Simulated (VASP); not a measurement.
# Al in VASP: single point with PBE

Aim: the single point of Al with PBE.

Everything below comes from runs of VASP 6.6.1. Logs are shortened: lines on timing, memory, paths and dates and some standing lists are left out, and cuts for length are marked.

**1. The cell of the first run**

The cell holds a slab with vacuum, 3 atoms: a = 2.936 Å, b = 2.936 Å, c = 25.741 Å, α = 90.00°, β = 90.00°, γ = 120.00°.

**2. Single point, PBE**

Contents of INCAR:

```
  ALGO = Normal
  DIPOL = 0.5 0.5 0.674
  EDIFF = 1E-6
  ENCUT = 400
  GGA = PE
  GGA_COMPAT = F
  IDIPOL = 3
  ISIF = 2
  ISMEAR = 1
  LASPH = T
  LCHARG = F
  LDIPOL = T
  LREAL = F
  LWAVE = F
  NBANDS = 12
  NELM = 120
  NELMDL = -8
  PREC = Accurate
  SIGMA = 0.1
```

Contents of KPOINTS:

```
k-points
0
Gamma
  15 15 1
```

Contents of POSCAR:

```
Al
1.0
    2.9361876873      0.0000000000      0.0000000000
   -1.4680938437      2.5428131275      0.0000000000
    0.0000000000      0.0000000000     25.7413564332
Al
3
Direct
    0.0000000000      1.0000000000      0.5865375015
    0.6666666667      0.3333333333      0.6731435404
    0.3333333333      0.6666666667      0.7619981767
```

Potentials or basis: VASP PAW PBE potentials, release 64 (Al).

Launch:

```console
> cat potpaw_PBE.64/Al/POTCAR > POTCAR
> mpirun -np 1 vasp_std > vasp.out
```

OUTCAR:

```text
EDIFF = 1E-6
   ENCUT = 400
   GGA = PE
   ISIF = 2
   ISMEAR = 1
   LASPH = T
   LREAL = F
   NELM = 120
   NELMDL = -8
   PREC = Accurate

 ion  position               nearest neighbor table
   1  0.000  0.000  0.587-   2 2.80   2 2.80   2 2.80
   2  0.667  0.333  0.673-   1 2.80   1 2.80   1 2.80   3 2.85   3 2.85   3 2.85
   3  0.333  0.667  0.762-   2 2.85   2 2.85   2 2.85

  LATTYP: Found a hexagonal cell.
 ALAT       =     2.9361876873
 C/A-ratio  =     8.7669315366

  Lattice vectors:

 A1 = (   2.9361876873,   0.0000000000,   0.0000000000)
 A2 = (  -1.4680938437,   2.5428131275,   0.0000000000)
 A3 = (   0.0000000000,   0.0000000000,  25.7413564332)

Analysis of symmetry for initial positions (statically):
=====================================================================
 Subroutine PRICEL returns:
 Original cell was already a primitive cell.

 Routine SETGRP: Setting up the symmetry group for a
 hexagonal supercell.

 Subroutine GETGRP returns: Found  6 space group operations
 (whereof  6 operations were pure point group operations)
 out of a pool of 24 trial point group operations.

The static configuration has the point symmetry C_3v.

Analysis of symmetry for dynamics (positions and initial velocities):
=====================================================================
 Subroutine PRICEL returns:
 Original cell was already a primitive cell.

 Routine SETGRP: Setting up the symmetry group for a
 hexagonal supercell.

 Subroutine GETGRP returns: Found  6 space group operations
 (whereof  6 operations were pure point group operations)
 out of a pool of 24 trial point group operations.

The dynamic configuration has the point symmetry C_3v.

 Subroutine INISYM returns: Found  6 space group operations
 (whereof  6 operations are pure point group operations),
 and found     1 'primitive' translations

----------------------------------------------------------------------------------------

                                     Primitive cell

  volume of cell :     192.1895

  direct lattice vectors                    reciprocal lattice vectors
     2.936187687  0.000000000  0.000000000     0.340577683  0.196632617  0.000000000
    -1.468093844  2.542813128  0.000000000     0.000000000  0.393265234  0.000000000
     0.000000000  0.000000000 25.741356433     0.000000000  0.000000000  0.038847992

  length of vectors
     2.936187687  2.936187687 25.741356433     0.393265234  0.393265234  0.038847992

  position of ions in fractional coordinates (direct lattice)
     0.000000000  0.000000000  0.586537501
     0.666666667  0.333333333  0.673143540
     0.333333333  0.666666667  0.761998177

  ion indices of the primitive-cell ions
   primitive index   ion index
                 1           1
                 2           2
                 3           3

----------------------------------------------------------------------------------------

 KPOINTS: k-points

Automatic generation of k-mesh.
 Grid dimensions read from file:
 generate k-points for:   15   15    1

 Generating k-lattice:

  Cartesian coordinates                     Fractional coordinates (reciprocal lattice)
     0.022705179  0.013108841  0.000000000     0.066666667  0.000000000  0.000000000
     0.000000000  0.026217682  0.000000000     0.000000000  0.066666667  0.000000000
     0.000000000  0.000000000  0.038847992     0.000000000  0.000000000  1.000000000

  Length of vectors
     0.026217682  0.026217682  0.038847992

  Shift w.r.t. Gamma in fractional coordinates (k-lattice)
     0.000000000  0.000000000  0.000000000

 Subroutine IBZKPT returns following result:
 ===========================================

 Found     27 irreducible k-points:

 Following reciprocal coordinates:
            Coordinates               Weight
  0.000000  0.000000  0.000000      1.000000
  0.066667 -0.000000  0.000000      6.000000
  0.133333  0.000000  0.000000      6.000000
  0.200000  0.000000  0.000000      6.000000
  0.266667  0.000000  0.000000      6.000000
  0.333333  0.000000  0.000000      6.000000
[... 16 lines left out ...]
  0.333333  0.200000  0.000000     12.000000
  0.400000  0.200000  0.000000      6.000000
 [... further k-points ...]
   k-points           NKPTS =     27   k-points in BZ     NKDIM =     27   number of bands    NBANDS=     12
   number of dos      NEDOS =    301   number of ions     NIONS =      3
   total plane-waves  NPLWV =  67200
   dimension x,y,z NGX =    20 NGY =   20 NGZ =  168
   dimension x,y,z NGXF=    40 NGYF=   40 NGZF=  336
   ions per type =               3
   NGX,Y,Z   is equivalent  to a cutoff of  11.32, 11.32, 10.85 a.u.
   NGXF,Y,Z  is equivalent  to a cutoff of  22.65, 22.65, 21.70 a.u.
 SYSTEM =  unknown system
   PREC   = accura    normal or accurate (medium, high low for compatibility)
   ISTART =      0    job   : 0-new  1-cont  2-samecut
   ICHARG =      2    charge: 1-file 2-atom 10-const
   ISPIN  =      1    spin polarized calculation?
   LNONCOLLINEAR =      F non collinear calculations
   LSORBIT =      F    spin-orbit coupling
   LASPH  =      T    aspherical Exc in radial PAW
   ENCUT  =  400.0 eV  29.40 Ry    5.42 a.u.   4.79  4.79 41.98*2*pi/ulx,y,z
   NELM   =    120;   NELMIN=  2; NELMDL= -8     # of ELM steps
   EDIFF  = 0.1E-05   stopping-criterion for ELM
   LREAL  =      F    real-space projection
   EDIFFG = 0.1E-04   stopping-criterion for IOM
   NSW    =      0    number of steps for IOM
   IBRION =     -1    ionic relax: 0-MD 1-quasi-New 2-CG
   NFREE  =      0    steps in history (QN), initial steepest desc. (CG)
   ISIF   =      2    stress and relaxation
   ISYM   =      2    0-nonsym 1-usesym 2-fastsym
   POTIM  = 0.5000    time-step for ionic-motion
   TEBEG  =    0.0;   TEEND  =   0.0 temperature during run
   PSTRESS=    0.0 pullay stress
   NELECT =       9.0000    total number of electrons
   NUPDOWN=      -1.0000    fix difference up-down
   EMIN   =  10.00;   EMAX   =-10.00  energy-range for DOS
   EFERMI =   0.00;   METHOD = LEGACY
   ISMEAR =     1;   SIGMA  =   0.10  broadening in eV -4-tet -1-fermi 0-gaus
   EFERMI_NEDOS =   21; number of points for ismear=-14 and -15
   IALGO  =     38    algorithm
   IMIX   =      4    mixing-type and parameters
     AMIX     =   0.40;   BMIX     =  1.00
     AMIX_MAG =   1.60;   BMIX_MAG =  1.00
  volume/ion in A,a.u.               =      64.06       432.32
  Fermi-wavevector in a.u.,A,eV,Ry     =   0.590082  1.115093  4.737506  0.348197
  Thomas-Fermi vector in A             =   1.637986
   LORBIT       =      0    0 simple, 1 ext, 2 COOP (PROOUT), +10 PAW based schemes
   GGA     = PE    functional components
   LHFCALC =     F    Hartree Fock is set to
   AEXX    =    0.0000 exact exchange contribution
   IVDW    =     0    specifies the selected vdW correction
   LEPSILON=     F    determine dielectric tensor
   LRPA    =     F    only Hartree local field effects (RPA)
 non-spin polarized calculation
 Methfessel and Paxton  Order N= 1 SIGMA  =   0.10
  energy-cutoff  :      400.00
  volume of cell :      192.19
 maximum number of plane-waves:      3518
 NGX is ok and might be reduce to    20

 dipolmoment           0.000000      0.000000      0.000250 electrons x Angstroem

 number of electron       9.0000000 magnetization

 dipolmoment           0.000000      0.000000     -0.000792 electrons x Angstroem

 Free energy of the ion-electron system (eV)
  ---------------------------------------------------
  ext. energy  EPLUGINS =         0.00000000
  ---------------------------------------------------
  free energy    TOTEN  =       -10.44064969 eV

  energy without entropy =      -10.43877674  energy(sigma->0) =      -10.44002537

 E-fermi :  -0.8441     XC(G=0):  -3.4016

 val. band max:       -0.9021393068   @ k =   0.4667   0.0667   0.0000
 cond. band min:      -0.8223081637   @ k =   0.3333   0.2667   0.0000
 fundamental gap:      0.0798311431
 Fermi energy:        -0.8440759168

 k-point     1 :       0.0000    0.0000    0.0000
  band No.  band energies     occupation
      1     -11.2630      2.00000
      2      -9.4740      2.00000
      3      -6.6530      2.00000
      4      -3.6193      2.00000
      5      -0.0038     -0.00000
      6       2.3050      0.00000
      7       3.0149      0.00000
      8       3.5647      0.00000
      9       3.7492      0.00000
     10       5.1208      0.00000
     11       5.1708      0.00000
     12       7.1782      0.00000

 k-point     2 :       0.0667   -0.0000    0.0000
  band No.  band energies     occupation
      1     -11.1616      2.00000
      2      -9.3735      2.00000
      3      -6.5526      2.00000
      4      -3.5239      2.00000
      5       0.0912     -0.00000
      6       2.4034      0.00000
      7       3.1170      0.00000
      8       3.6659      0.00000
      9       3.8490      0.00000
     10       5.2129      0.00000
     11       5.2697      0.00000
     12       7.1987      0.00000

 k-point     3 :       0.1333    0.0000    0.0000
  band No.  band energies     occupation
      1     -10.8579      2.00000
      2      -9.0722      2.00000
      3      -6.2521      2.00000
      4      -3.2382      2.00000
      5       0.3724     -0.00000
      6       2.6919      0.00000
      7       3.4214      0.00000
      8       3.9640      0.00000
      9       4.1351      0.00000
     10       5.0513      0.00000
     11       5.5424      0.00000
     12       5.6435      0.00000
[... 286 lines left out ...]
 k-point    23 :       0.3333    0.2000    0.0000
  band No.  band energies     occupation
      1      -6.3781      2.00000
      2      -4.6471      2.00000
      3      -3.4891      2.00000
      4      -1.9820      2.00000
      5      -1.5549      2.00000
      6      -0.6014     -0.00320
      7       0.9352     -0.00000
      8       1.0252     -0.00000
      9       1.5474      0.00000
     10       3.6721      0.00000
     11       4.1253      0.00000
     12       5.0415      0.00000

 k-point    24 :       0.4000    0.2000    0.0000
  band No.  band energies     occupation
      1      -5.0334      2.00000
      2      -4.9996      2.00000
      3      -3.5270      2.00000
      4      -3.0151      2.00000
      5      -0.9203      1.95921
      6      -0.6210     -0.00707
      7      -0.0331     -0.00000
      8       1.1358     -0.00000
      9       2.3530      0.00000
     10       2.5095      0.00000
     11       3.9344      0.00000
     12       5.7191      0.00000

 [... further k-points ...]

------------------------ aborting loop because EDIFF is reached ----------------------------------------

 vacuum level on the upper side and lower side of the slab       (xc-potential included)        -0.188        -0.169

  FORCE on cell =-STRESS in cart. coord.  units (eV):
  Direction    XX          YY          ZZ          XY          YZ          ZX
  --------------------------------------------------------------------------------------
  -------------------------------------------------------------------------------------
  Total       -2.3561219     -2.3561219      0.8063728      0.0000000      0.0000000      0.0000000
  in kB      -19.6416808    -19.6416808      6.7222822      0.0000000      0.0000000      0.0000000
  external PRESSURE =     -10.8536931 kB  Pullay stress =       0.0000000 kB

 VOLUME and BASIS-vectors are now :
 -----------------------------------------------------------------------------
  energy-cutoff  :      400.00
  volume of cell :      192.19
      direct lattice vectors                 reciprocal lattice vectors
     2.936187687  0.000000000  0.000000000     0.340577683  0.196632617  0.000000000
    -1.468093844  2.542813128  0.000000000     0.000000000  0.393265234  0.000000000
     0.000000000  0.000000000 25.741356433     0.000000000  0.000000000  0.038847992

 POSITION                                       TOTAL-FORCE (eV/Angst)
 -----------------------------------------------------------------------------------
      0.00000      0.00000     15.09827        -0.000000      0.000000     -0.269395
      1.46809      0.84760     17.32763         0.000000      0.000000      0.176316
     -0.00000      1.69521     19.61487        -0.000000     -0.000000      0.093078
 -----------------------------------------------------------------------------------
    total drift:                               -0.000000      0.000000      0.000015

  FREE ENERGIE OF THE ION-ELECTRON SYSTEM (eV)
  ---------------------------------------------------
  free  energy   TOTEN  =       -10.4406496914 eV

  energy  without entropy=      -10.4387767382  energy(sigma->0) =      -10.44002537

 vacuum level on the upper side and lower side of the slab         2.999         3.017
```

Wall time 1.8 min (1 thread of Intel Xeon (Emerald Rapids), shared host); peak memory 0.24 GiB.

What came out:

```yaml
Free_energy: -10.4406 eV
Largest_force: 0.269 eV/Å
Band_gap_on_the_k_mesh: zero (an odd number of electrons rules out a gap without spin polarisation)
```

Forces on the atoms (eV/Å):
```
Al   0.000  0.000 -0.269
Al   0.000  0.000  0.176
Al   0.000  0.000  0.093
```

Levels at points of the mesh, in eV from the Fermi level:
| k point | band 1 | band 2 | band 3 | band 4 | band 5 | band 6 | band 7 | band 8 | band 9 |
| --- | --- | --- | --- | --- | --- | --- | --- | --- | --- |
| (0.00, 0.00, 0.00) | -10.42 | -8.63 | -5.81 | -2.78 | 0.84 | 3.15 | 3.86 | 4.41 | 4.59 |

The gap in the log of VASP goes by the Fermi energy; the results here count the filled bands.